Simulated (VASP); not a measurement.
Here is a VASP 6.6.1 calculation.

INCAR

```
ALGO = Normal ; EDIFF = 1E-6
ENCUT = 600 ; GGA = PE
GGA_COMPAT = False ; ISIF = 2
ISMEAR = -1 ; LASPH = True
LCHARG = True ; LELF = True
LREAL = False ; LVHAR = True
LWAVE = False ; NBANDS = 15
NELM = 120 ; PREC = Accurate
SIGMA = 0.02
```

Contents of KPOINTS:

```
k-points
0
Gamma
  8 8 8
```

The input POSCAR:

```
YN
1.0
    0.0000000000      2.5570805706      2.6337218772
    2.5570805706      0.0000000000      2.6337218772
    2.5570805706      2.5570805706      0.0000000000
Y N
1 1
Direct
    0.0000000000      0.0000000000      0.0000000000
    0.2500000000      0.2500000000      0.2500000000
```

Potentials or basis: VASP PAW PBE potentials, release 64 (Y_sv, N).

Launch:

```bash
$ cat potpaw_PBE.64/Y_sv/POTCAR potpaw_PBE.64/N/POTCAR > POTCAR
$ mpirun -np 1 vasp_std > vasp.out
```

(1) Estimate the pressure.

(2) Estimate the band gap on the k mesh.

Results:

(1) 8.0 GPa.

(2) 2.18 eV (least direct gap 2.19 eV).

Caveat: the cell differs from its parent crystal (biaxial xy strain -2.9%); the cell stands under pressure; the structure was generated, so it needn't be the stable form of YN.

The PBE single point behind this (2 atoms in its input) took 42 s of wall time on one MPI rank of Intel Xeon Platinum 8375C (Ice Lake). The host was shared, so the time is rough.
